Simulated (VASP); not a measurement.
# KYSe2: single point with HSE06

Crystal: KYSe2.

```
CELL_PARAMETERS angstrom
4.31975 0.00000 0.00000
0.00000 4.31975 0.00000
0.00000 0.00000 5.86828
ATOMIC_POSITIONS crystal
K 0.00000 0.00000 0.00000
Se 0.00000 0.00000 0.50000
Se 0.50000 0.50000 0.00000
Y 0.50000 0.50000 0.50000
```

```
Program             : VASP 6.6.1
Task                : single point
Functional          : HSE06
Potentials or basis : VASP PAW PBE potentials, release 64 (K_sv, Se, Y_sv)
Cutoff              : 520 eV
k mesh              : 4 × 4 × 4
Occupations         : gaussian, width 0.01 eV
Spin                : no spin polarisation
```

- Pressure: -0.1 GPa
- Band gap on the k mesh: 0.94 eV

Stress tensor (GPa, compression positive):
```
 0.02  0.00  0.00
 0.00  0.02  0.00
 0.00  0.00 -0.40
```

Levels at points of the mesh, in eV from the valence-band top:
```tsv
k point	band 14	band 15	band 16	band 17	band 18	band 19
(0.00, 0.00, 0.00)	-0.47	0.00	0.00	0.94	2.72	2.73
(0.50, 0.00, 0.00)	-1.86	-1.73	-0.63	3.36	3.60	3.81
(0.50, 0.50, 0.00)	-1.18	-0.72	-0.72	1.65	1.65	3.62
(0.00, 0.00, 0.50)	-1.96	-0.51	-0.51	1.04	2.76	2.90
(0.50, 0.00, 0.50)	-2.58	-1.02	-0.91	3.88	4.43	4.46
(0.50, 0.50, 0.50)	-2.00	-1.52	-1.52	3.59	3.59	3.69
```

Run time: 82 min on 2 MPI ranks on Intel(R) Xeon(R) Platinum 8259CL CPU @ 2.50GHz (Skylake/Cascade Lake), with other jobs on the host, peak memory 0.39 GiB a rank.

Caveat: the PAW data sets were made with another functional, which shifts forces and pressure a little. A k mesh can miss the band edges.
